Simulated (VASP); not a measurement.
TePdO, 3 atoms in the cell. The cell holds a slab with vacuum, 3 atoms: a = 3.617 Å, b = 3.617 Å, c = 29.603 Å, α = 90.00°, β = 90.00°, γ = 120.00°. 

```yaml
Program: VASP 6.6.1
Task: relaxation of cell and atoms
Functional: LDA
Potentials_or_basis: VASP PAW LDA potentials, release 64 (Pd, O, Te)
Cutoff: 700 eV
k_mesh: 12 × 12 × 1
Occupations: fermi-dirac, width 0.02 eV
Spin: no spin polarisation
Dipole_correction: yes
Further_INCAR_settings: ALGO = Normal; EDIFF = 1e-07; NELMDL = -8; IBRION = 2; EDIFFG = -0.005; NSW = 80; ISIF = 3
```

Potentials or basis: VASP PAW LDA potentials, release 64 (Pd, O, Te).

Launch:

```sh
$ cat potpaw_LDA.64/Pd/POTCAR potpaw_LDA.64/O/POTCAR potpaw_LDA.64/Te/POTCAR > POTCAR
$ mpirun -np 1 vasp_std > vasp.out
```

Hardware: 1 thread of Intel(R) Xeon(R) Platinum 8559C (Emerald Rapids), with other jobs on the host.

Q: How long does it take, and how much memory?

A: Run time: 34 min on 1 thread of Intel(R) Xeon(R) Platinum 8559C (Emerald Rapids) (shared host), peak memory 0.65 GiB. Counts: scf iterations 266, k points 19, ion steps 25.
